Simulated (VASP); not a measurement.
# Fe (P6_3/mmc) in VASP: notebook

The runs below take Fe through electric field gradients, with PBEsol.

Program: VASP 6.6.1. These are calculated values, not measurements. Logs are shortened: lines on timing, memory, paths and dates and some standing lists are left out, and cuts for length are marked.

### Step 1. The cell of the first run

The structure is hexagonal, space group P6_3/mmc (No. 194). The conventional cell has a = 2.434 Å, b = 2.434 Å, c = 3.765 Å, α = 90.00°, β = 90.00°, γ = 120.00°. Within 3.1 Å of Fe (site symmetry -6m2) lie 12 Fe at 2.35 to 2.43 Å.

### Step 2. Electric field gradients, PBEsol (zz strain of -2 %)

Contents of INCAR:

```
ALGO = Normal
EDIFF = 1E-8
ENCUT = 520
GGA = PS
ISIF = 2
ISMEAR = -1
LASPH = True
LCHARG = False
LEFG = True
LREAL = False
LWAVE = False
NBANDS = 15
NELM = 100
PREC = Accurate
SIGMA = 0.08
```

Contents of KPOINTS:

```
k-points
0
Gamma
  17 17 10
```

Contents of POSCAR:

```
Fe
1.0
    2.4341575853      0.0000000000      0.0000000000
   -1.2170787927      2.1080423057      0.0000000000
    0.0000000000      0.0000000000      3.7650957806
Fe
2
Direct
    0.3333333333      0.6666666667      0.2500000000
    0.6666666667      0.3333333333      0.7500000000
```

Potentials or basis: VASP PAW PBE potentials, release 64 (Fe).

Run with:

```console
$ cat potpaw_PBE.64/Fe/POTCAR > POTCAR
$ mpirun -np 1 vasp_std > vasp.out
```

OUTCAR:

```text
EDIFF = 1E-8
   ENCUT = 520
   GGA = PS
   ISIF = 2
   ISMEAR = -1
   LASPH = True
   LREAL = False
   NELM = 100
   PREC = Accurate

 ion  position               nearest neighbor table
   1  0.333  0.667  0.250-   2 2.35   2 2.35   2 2.35   2 2.35   2 2.35   2 2.35
   2  0.667  0.333  0.750-   1 2.35   1 2.35   1 2.35   1 2.35   1 2.35   1 2.35

  LATTYP: Found a hexagonal cell.
 ALAT       =     2.4341575853
 C/A-ratio  =     1.5467756908

  Lattice vectors:

 A1 = (   2.4341575853,   0.0000000000,   0.0000000000)
 A2 = (  -1.2170787927,   2.1080423057,   0.0000000000)
 A3 = (   0.0000000000,   0.0000000000,   3.7650957806)

Analysis of symmetry for initial positions (statically):
=====================================================================
 Subroutine PRICEL returns:
 Original cell was already a primitive cell.

 Routine SETGRP: Setting up the symmetry group for a
 hexagonal supercell.

 Subroutine GETGRP returns: Found 24 space group operations
 (whereof 12 operations were pure point group operations)
 out of a pool of 24 trial point group operations.

The static configuration has the point symmetry D_3d.
 The point group associated with its full space group is D_6h.

Analysis of symmetry for dynamics (positions and initial velocities):
=====================================================================
 Subroutine PRICEL returns:
 Original cell was already a primitive cell.

 Routine SETGRP: Setting up the symmetry group for a
 hexagonal supercell.

 Subroutine GETGRP returns: Found 24 space group operations
 (whereof 12 operations were pure point group operations)
 out of a pool of 24 trial point group operations.

The dynamic configuration has the point symmetry D_3d.
 The point group associated with its full space group is D_6h.

 Subroutine INISYM returns: Found 24 space group operations
 (whereof 12 operations are pure point group operations),
 and found     1 'primitive' translations

----------------------------------------------------------------------------------------

                                     Primitive cell

  volume of cell :      19.3199

  direct lattice vectors                    reciprocal lattice vectors
     2.434157585  0.000000000  0.000000000     0.410819746  0.237186891  0.000000000
    -1.217078793  2.108042306  0.000000000     0.000000000  0.474373781  0.000000000
     0.000000000  0.000000000  3.765095781     0.000000000  0.000000000  0.265597493

  length of vectors
     2.434157585  2.434157585  3.765095781     0.474373781  0.474373781  0.265597493

  position of ions in fractional coordinates (direct lattice)
     0.333333333  0.666666667  0.250000000
     0.666666667  0.333333333  0.750000000

  ion indices of the primitive-cell ions
   primitive index   ion index
                 1           1
                 2           2

----------------------------------------------------------------------------------------

 KPOINTS: k-points

Automatic generation of k-mesh.
 Grid dimensions read from file:
 generate k-points for:   17   17   10

 Generating k-lattice:

  Cartesian coordinates                     Fractional coordinates (reciprocal lattice)
     0.024165867  0.013952170  0.000000000     0.058823529  0.000000000  0.000000000
     0.000000000  0.027904340  0.000000000     0.000000000  0.058823529  0.000000000
     0.000000000  0.000000000  0.026559749     0.000000000  0.000000000  0.100000000

  Length of vectors
     0.027904340  0.027904340  0.026559749

  Shift w.r.t. Gamma in fractional coordinates (k-lattice)
     0.000000000  0.000000000  0.000000000

 Subroutine IBZKPT returns following result:
 ===========================================

 Found    198 irreducible k-points:

 Following reciprocal coordinates:
            Coordinates               Weight
  0.000000  0.000000  0.000000      1.000000
  0.058824  0.000000  0.000000      6.000000
  0.117647 -0.000000  0.000000      6.000000
  0.176471  0.000000  0.000000      6.000000
  0.235294 -0.000000  0.000000      6.000000
  0.294118  0.000000  0.000000      6.000000
[... 16 lines left out ...]
  0.411765  0.117647  0.000000     12.000000
  0.176471  0.176471  0.000000      6.000000
 [... further k-points ...]
   k-points           NKPTS =    198   k-points in BZ     NKDIM =    198   number of bands    NBANDS=     15
   number of dos      NEDOS =    301   number of ions     NIONS =      2
   total plane-waves  NPLWV =   9072
   dimension x,y,z NGX =    18 NGY =   18 NGZ =   28
   dimension x,y,z NGXF=    36 NGYF=   36 NGZF=   56
   ions per type =               2
   NGX,Y,Z   is equivalent  to a cutoff of  12.29, 12.29, 12.36 a.u.
   NGXF,Y,Z  is equivalent  to a cutoff of  24.59, 24.59, 24.73 a.u.
 SYSTEM =  unknown system
   PREC   = accura    normal or accurate (medium, high low for compatibility)
   ISTART =      0    job   : 0-new  1-cont  2-samecut
   ICHARG =      2    charge: 1-file 2-atom 10-const
   ISPIN  =      1    spin polarized calculation?
   LNONCOLLINEAR =      F non collinear calculations
   LSORBIT =      F    spin-orbit coupling
   LASPH  =      T    aspherical Exc in radial PAW
   ENCUT  =  520.0 eV  38.22 Ry    6.18 a.u.   4.53  4.53  7.00*2*pi/ulx,y,z
   NELM   =    100;   NELMIN=  2; NELMDL= -5     # of ELM steps
   EDIFF  = 0.1E-07   stopping-criterion for ELM
   LREAL  =      F    real-space projection
   EDIFFG = 0.1E-06   stopping-criterion for IOM
   NSW    =      0    number of steps for IOM
   IBRION =     -1    ionic relax: 0-MD 1-quasi-New 2-CG
   NFREE  =      0    steps in history (QN), initial steepest desc. (CG)
   ISIF   =      2    stress and relaxation
   ISYM   =      2    0-nonsym 1-usesym 2-fastsym
   POTIM  = 0.5000    time-step for ionic-motion
   TEBEG  =    0.0;   TEEND  =   0.0 temperature during run
   PSTRESS=    0.0 pullay stress
   NELECT =      16.0000    total number of electrons
   NUPDOWN=      -1.0000    fix difference up-down
   EMIN   =  10.00;   EMAX   =-10.00  energy-range for DOS
   EFERMI =   0.00;   METHOD = LEGACY
   ISMEAR =    -1;   SIGMA  =   0.08  broadening in eV -4-tet -1-fermi 0-gaus
   EFERMI_NEDOS =   21; number of points for ismear=-14 and -15
   IALGO  =     38    algorithm
   IMIX   =      4    mixing-type and parameters
     AMIX     =   0.40;   BMIX     =  1.00
     AMIX_MAG =   1.60;   BMIX_MAG =  1.00
  volume/ion in A,a.u.               =       9.66        65.19
  Fermi-wavevector in a.u.,A,eV,Ry     =   1.537376  2.905220 32.157716  2.363525
  Thomas-Fermi vector in A             =   2.643894
   LORBIT       =      0    0 simple, 1 ext, 2 COOP (PROOUT), +10 PAW based schemes
   GGA     = PS    functional components
   LHFCALC =     F    Hartree Fock is set to
   AEXX    =    0.0000 exact exchange contribution
   IVDW    =     0    specifies the selected vdW correction
   LEPSILON=     F    determine dielectric tensor
   LRPA    =     F    only Hartree local field effects (RPA)
 non-spin polarized calculation
  energy-cutoff  :      520.00
  volume of cell :       19.32
 maximum number of plane-waves:       537
 NGX is ok and might be reduce to    18
   NGX =  9   NGY =  9   NGZ = 15

 number of electron      16.0000009 magnetization

 Free energy of the ion-electron system (eV)
  ---------------------------------------------------
  ext. energy  EPLUGINS =         0.00000000
  ---------------------------------------------------
  free energy    TOTEN  =       -17.88130852 eV

  energy without entropy =      -17.83011712  energy(sigma->0) =      -17.85571282

 E-fermi :   7.3731     XC(G=0): -14.2666

 val. band max:        7.3584250741   @ k =   0.4706   0.0588   0.5000
 cond. band min:       7.3762456217   @ k =   0.3529   0.2353   0.3000
 fundamental gap:      0.0178205476
 Fermi energy:         7.3731253027

 k-point     1 :       0.0000    0.0000    0.0000
  band No.  band energies     occupation
      1      -1.9035      2.00000
      2       2.0727      2.00000
      3       5.5527      2.00000
      4       5.5527      2.00000
      5       5.8622      2.00000
      6       6.1011      2.00000
      7       6.1011      2.00000
      8       6.3418      1.99999
      9       6.3418      1.99999
     10       8.1471      0.00013
     11       8.1471      0.00013
     12       8.1978      0.00007
     13      17.0014      0.00000
     14      29.3950      0.00000
     15      33.3808      0.00000
[... 397 lines left out ...]
 k-point    24 :       0.1765    0.1765    0.0000
  band No.  band energies     occupation
      1       1.1726      2.00000
      2       3.3642      2.00000
      3       3.8021      2.00000
      4       3.9360      2.00000
      5       5.2734      2.00000
      6       5.8146      2.00000
      7       6.1501      2.00000
      8       6.9590      1.98877
      9       7.4385      0.61268
     10       8.0187      0.00063
     11       8.4309      0.00000
     12      15.2311      0.00000
     13      17.3207      0.00000
     14      21.0502      0.00000
     15      21.9020      0.00000

 [... further k-points ...]
[... 5 lines left out ...]
  --------------------------------------------------------------------------------------
  -------------------------------------------------------------------------------------
  Total        0.1986348      0.1986348      1.5511677     -0.0000000      0.0000000      0.0000000
  in kB       16.4725929     16.4725929    128.6368226     -0.0000000      0.0000000      0.0000000
  external PRESSURE =      53.8606695 kB  Pullay stress =       0.0000000 kB

 VOLUME and BASIS-vectors are now :
 -----------------------------------------------------------------------------
  energy-cutoff  :      520.00
  volume of cell :       19.32
      direct lattice vectors                 reciprocal lattice vectors
     2.434157585  0.000000000  0.000000000     0.410819746  0.237186891  0.000000000
    -1.217078793  2.108042306  0.000000000     0.000000000  0.474373781  0.000000000
     0.000000000  0.000000000  3.765095781     0.000000000  0.000000000  0.265597493

 POSITION                                       TOTAL-FORCE (eV/Angst)
 -----------------------------------------------------------------------------------
     -0.00000      1.40536      0.94127         0.000000      0.000000      0.000000
      1.21708      0.70268      2.82382        -0.000000     -0.000000      0.000000
 -----------------------------------------------------------------------------------
    total drift:                                0.000000     -0.000000     -0.000000

  FREE ENERGIE OF THE ION-ELECTRON SYSTEM (eV)
  ---------------------------------------------------
  free  energy   TOTEN  =       -17.8813085162 eV

  energy  without entropy=      -17.8301171180  energy(sigma->0) =      -17.85571282

 Electric field gradients (V/A^2)
---------------------------------------------------------------------
 ion       V_xx      V_yy      V_zz      V_xy      V_xz      V_yz
---------------------------------------------------------------------
   1       6.812     6.812   -13.624     0.000     0.000    -0.000
   2       6.812     6.812   -13.624     0.000    -0.000     0.000
---------------------------------------------------------------------

 Electric field gradients after diagonalization (V/A^2)
 (convention: |V_zz| > |V_xx| > |V_yy|)
----------------------------------------------------------------------
 ion       V_xx      V_yy      V_zz     asymmetry (V_yy - V_xx)/ V_zz
----------------------------------------------------------------------
   1       6.812     6.812   -13.624       0.000
   2       6.812     6.812   -13.624       0.000
----------------------------------------------------------------------

           NMR quadrupolar parameters

 Cq : quadrupolar parameter    Cq=e*Q*V_zz/h
 eta: asymmetry parameters     (V_yy - V_xx)/ V_zz
 Q  : nuclear electric quadrupole moment in mb (millibarn)
----------------------------------------------------------------------
 ion       Cq(MHz)       eta       Q (mb)
----------------------------------------------------------------------
   1      -0.033       0.000       1.000
   2      -0.033       0.000       1.000
----------------------------------------------------------------------
```

Wall time 43 s (1 thread of Intel Xeon 6975P-C, shared host); peak memory 0.16 GiB.

What came out:

```yaml
Free_energy: -17.8813 eV
Pressure: 5.4 GPa
Band_gap_on_the_k_mesh: zero (band 8 reaches 8.21 eV, above the bottom of band 9 at 6.29 eV)
```

Levels at points of the mesh, in eV from the Fermi level:
```csv
k point,band 4,band 5,band 6,band 7,band 8,band 9,band 10,band 11,band 12,band 13
"(0.00, 0.00, 0.00)",-1.82,-1.51,-1.27,-1.27,-1.03,-1.03,0.77,0.77,0.82,9.63
"(0.00, 0.00, 0.50)",-2.14,-1.99,-1.99,-1.99,-1.99,0.36,0.36,0.36,0.36,18.32
```

Electric field gradients, principal values (V/Å²):
| atom | least | middle | greatest (by size) |
| --- | --- | --- | --- |
| 1 Fe | 6.812 | 6.812 | -13.624 |
| 2 Fe | 6.812 | 6.812 | -13.624 |

Caveat: the cell differs from its parent crystal (zz strain of -2 %); without QUAD_EFG the Cq values of the log hold for a quadrupole moment of 1 mb, not for the nuclei; the PAW data sets were made with another functional, which shifts forces and pressure a little; the run has no spin polarisation. Spin polarisation is off, so any magnetic state and its effect on volume and gap are missing.

(Part 1 of 2 ends here.)
